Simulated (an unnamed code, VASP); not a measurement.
**Ga2AsP in VASP and in the unnamed code**

```
CELL_PARAMETERS angstrom
3.99522 0.00000 0.00000
0.00000 3.99522 0.00000
0.00000 0.00000 5.57415
ATOMIC_POSITIONS crystal
Ga 0.50000 0.00000 0.74097
Ga 0.00000 0.50000 0.25903
P 0.50000 0.50000 0.50000
As 0.00000 0.00000 0.00000
```

Alike in both runs: functional PBE; k mesh 4 × 4 × 4; occupations gaussian, width 0.1 eV; no spin polarisation.

The unnamed code relaxed the structure, and its values are those at the end. VASP's run is a single point on that final structure, the one shown.

|  | VASP | unnamed code |
| --- | --- | --- |
| version | VASP 6.6.1 | unnamed code |
| potentials or method | VASP PAW PBE potentials, release 64 (Ga_d, P, As), cutoff 520 eV | scalar-relativistic, plane waves, PAW |
| valence electrons in the cell | 36 | 46 |

The unnamed code gave:

```
gap on the k mesh at the Fermi level (eV) : 0.79
least direct gap on the mesh (eV)         : 0.79
pressure (GPa)                            : 0.0
rms of the force components (eV/Å)        : 0.000
```

Task: Estimate VASP's values.

Result: gap on the k mesh at the Fermi level (eV): 0.79; least direct gap on the mesh (eV): 0.79; pressure (GPa): 0.1; rms of the force components (eV/Å): 0.005.

VASP's potentials hold 36 valence electrons a cell and the unnamed code's 46, so a difference there can come from the potentials and not from the codes.

Cost of the runs:

- unnamed code: 28 s of wall time on 1 thread of an AMD EPYC 7R43 (Zen 3), started by `dft run input.yaml --threads 1 --pin off --max-ram 2560MiB --backend cpu --events-out ev --progress --plain --runs-dir out`.

Each time is that of a single run on a host shared with other jobs, which can slow it. The unnamed code's time covers its whole relaxation, of 5 steps. The unnamed code was a development build. These times show the scale of the cost.
